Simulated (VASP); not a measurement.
A run of VASP 6.6.1 is set up as follows.

Contents of INCAR:

```
PREC = Accurate
ENCUT = 520
EDIFF = 1E-7
ISMEAR = 1
SIGMA = 0.01
LREAL = F
LASPH = T
NELM = 100
ALGO = Normal
ISIF = 2
LWAVE = F
LCHARG = F
GGA = PE
NBANDS = 11
```

The input KPOINTS:

```
regular mesh
0
Gamma
  15 15 15
```

The input POSCAR:

```
Ni
1.0
    0.0000000000      1.7572466680      1.7572466680
    1.7572466680      0.0000000000      1.7572466680
    1.7572466680      1.7572466680      0.0000000000
Ni
1
Direct
    0.0000000000      0.0000000000      0.0000000000
```

Potentials or basis: VASP PAW PBE potentials, release 64 (Ni).

Command:

```console
$ cat potpaw_PBE.64/Ni/POTCAR > POTCAR
$ mpirun -np 1 vasp_std > vasp.out
```

Question: Estimate the pressure.

Answer: -0.8 GPa.

Question: Estimate the band gap on the k mesh.

Answer: Zero (band 5 reaches 9.38 eV, above the bottom of band 6 at 8.43 eV).

Caveat: the run has no spin polarisation. Spin polarisation is off, so any magnetic state and its effect on volume and gap are missing.

Cost: the PBE single point behind this needed 31 s of wall time on one MPI rank of AMD EPYC 7R13. The host was shared with other jobs, which can slow a run.
